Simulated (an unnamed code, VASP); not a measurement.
LiTaO2 in VASP and in the unnamed code

```xyz
4
Lattice="1.4361 0.8291 5.4257 -1.4361 0.8291 5.4257 0.0000 -1.6583 5.4257" Properties=species:S:1:pos:R:3 pbc="T T T"
Li    0.0000    0.0000    0.0000
Ta    0.0000    0.0000    8.1385
O     0.0000    0.0000    4.1235
O     0.0000    0.0000   12.1535
```

Change from the starting cell: species swapped into the RbPrS2 type (R-3m, No. 166).

Alike in both runs: functional PBE; k mesh 18 × 18 × 18; occupations gaussian, width 0.1 eV; no spin polarisation.

The unnamed code relaxed the structure, and its values are those at the end. VASP's run is a single point on that final structure, the one shown.

```csv
,VASP,unnamed code
version,VASP 6.6.1,unnamed code
potentials or method,"VASP PAW PBE potentials, release 64 (Li_sv, Ta_pv, O)","scalar-relativistic, plane waves, PAW"
plane-wave cutoff (eV),520,420
valence electrons in the cell,26,28
```

VASP gave:

- gap on the k mesh at the Fermi level (eV): none
- rms of the force components (eV/Å): 0.024

**Question.** What did the unnamed code give for the same quantities?

**Answer.** gap on the k mesh at the Fermi level (eV): none; rms of the force components (eV/Å): 0.002.

A gap of «none» marks a metal or a gap that the smearing closes. With one functional, cell and mesh, what is left measures potentials, basis and numerics. VASP's potentials hold 26 valence electrons a cell and the unnamed code's 28, so a difference there can come from the potentials and not from the codes.

Neither program's run includes spin-orbit coupling. Noted on VASP's run: the cutoff is under 1.25 times that of the potentials, so the pressure is a little rough.

Time and hardware:

|  | VASP | unnamed code |
| --- | --- | --- |
| wall time | not given | 126 s |
| run on | 1 core | 1 thread |
| processor | Intel Xeon Platinum 8275CL (Skylake/Cascade Lake) | Intel Xeon Platinum 8259CL (Skylake/Cascade Lake) |
| launch command | `mpirun -np 1 vasp_std > vasp.out` | `dft run input.yaml --threads 1 --pin off --max-ram 2560MiB --backend cpu --events-out ev --progress --plain --runs-dir out` |

Each time is that of a single run on a host shared with other jobs, which can slow it. The unnamed code's time covers its whole relaxation, of 4 steps. The unnamed code was a development build. These times show the scale of the cost.
